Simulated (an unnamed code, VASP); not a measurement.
# Two plane-wave programs on HgS

```xyz
6
Lattice="4.1450 0.0000 0.0000 -2.0725 3.5897 0.0000 0.0000 0.0000 9.4960" Properties=species:S:1:pos:R:3 pbc="T T T"
Hg    2.9836    0.0000    6.3307
Hg   -1.4918    2.5838    3.1653
Hg    0.5807    1.0058    0.0000
S     2.0265    0.0000    1.5827
S    -1.0132    1.7550    7.9133
S     1.0593    1.8347    4.7480
```

Alike in both runs: task single point; functional PBEsol; k mesh 6 × 6 × 2; occupations gaussian, width 0.1 eV; no spin polarisation.

|  | VASP | unnamed code |
| --- | --- | --- |
| version | VASP 6.6.1 | unnamed code |
| potentials or method | VASP PAW PBE potentials, release 64 (Hg_sv_GW, S), cutoff 550 eV | scalar-relativistic, plane waves, PAW |
| valence electrons in the cell | 78 | 78 |

|  | VASP | unnamed code | unnamed code less VASP |
| --- | --- | --- | --- |
| gap on the k mesh at the Fermi level (eV) | 1.40 | 1.38 | -0.020 |
| least direct gap on the mesh (eV) | 1.40 | 1.38 | -0.020 |
| pressure (GPa) | 0.3 | 0.5 | +0.19 |
| traceless stress, the component that is largest in VASP (GPa) | -0.08 | -0.05 | +0.035 |
| rms of the force components (eV/Å) | 0.063 | 0.067 | +0.0044 |

VASP's potentials were made for PBE, not for PBEsol. Atom by atom the forces differ by 0.006 eV/Å (rms over components).

Spin-orbit coupling is off throughout.

Cost of the runs:

- unnamed code: 8.6 s of wall time on 4 threads of an Intel Xeon at 2.5 GHz (Skylake/Cascade Lake), started by `dft run input.yaml --threads 4 --pin off --max-ram 10240MiB --backend cpu --events-out ev --progress --plain --runs-dir out`.

Each run was timed once on a shared host, so it is rough. A time includes anything else that the run computed. The unnamed code was a development build.
